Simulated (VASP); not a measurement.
A run of VASP 6.6.1 is set up as follows.

File INCAR:

```
ALGO = Normal ; EDIFF = 1E-6
ENCUT = 600 ; GGA = PE
GGA_COMPAT = F ; ISIF = 2
ISMEAR = 0 ; LASPH = T
LCHARG = F ; LREAL = Auto
LWAVE = F ; NBANDS = 86
NELM = 120 ; PREC = Accurate
SIGMA = 0.01
```

The input KPOINTS:

```
k-points
0
Gamma
  1 1 1
```

POSCAR

```
BN
1.0
   -3.6241103844      3.6241103844     -3.6241103844
    3.6241103844      3.6241103844      3.6241103844
    3.6241103844     -3.6241103844     -3.6241103844
B N
16 16
Direct
    0.0000000000      0.0000000000      0.0000000000
    0.0000000000      0.2500000000      0.7500000000
    0.0000000000      0.5000000000      0.5000000000
    0.0000000000      0.7500000000      0.2500000000
    0.2500000000      0.0000000000      0.7500000000
    0.2500000000      0.2500000000      0.5000000000
    0.2500000000      0.5000000000      0.2500000000
    0.2500000000      0.7500000000      0.0000000000
    0.5000000000      0.0000000000      0.5000000000
    0.5000000000      0.2500000000      0.2500000000
    0.5000000000      0.5000000000      0.0000000000
    0.5000000000      0.7500000000      0.7500000000
    0.7500000000      0.0000000000      0.2500000000
    0.7500000000      0.2500000000      0.0000000000
    0.7500000000      0.5000000000      0.7500000000
    0.7500000000      0.7500000000      0.5000000000
    0.0000000000      0.0000000000      0.2500000000
    0.0000000000      0.2500000000      0.0000000000
    0.0000000000      0.5000000000      0.7500000000
    0.0000000000      0.7500000000      0.5000000000
    0.2500000000      0.0000000000      0.0000000000
    0.2500000000      0.2500000000      0.7500000000
    0.2500000000      0.5000000000      0.5000000000
    0.2500000000      0.7500000000      0.2500000000
    0.5000000000      0.0000000000      0.7500000000
    0.5000000000      0.2500000000      0.5000000000
    0.5000000000      0.5000000000      0.2500000000
    0.5000000000      0.7500000000      0.0000000000
    0.7500000000      0.0000000000      0.5000000000
    0.7500000000      0.2500000000      0.2500000000
    0.7500000000      0.5000000000      0.0000000000
    0.7500000000      0.7500000000      0.7500000000
```

Potentials or basis: VASP PAW PBE potentials, release 64 (B, N).

Launch:

```bash
$ cat potpaw_PBE.64/B/POTCAR potpaw_PBE.64/N/POTCAR > POTCAR
$ mpirun -np 1 vasp_gam > vasp.out
```

Problem. What does it give for the pressure?

Solution. 2.6 GPa.

Problem. Estimate the band gap on the k mesh.

Solution. 4.40 eV.

Caveat: the k points lie up to 1.23 Å⁻¹ apart; an odd mesh through Γ misses points on the zone boundary, where band edges can lie.

Time and hardware: the PBE single point behind this (32 atoms in its input) took 42 s on one MPI rank of Intel Xeon 8481C. The host was shared with other jobs, which can slow a run.
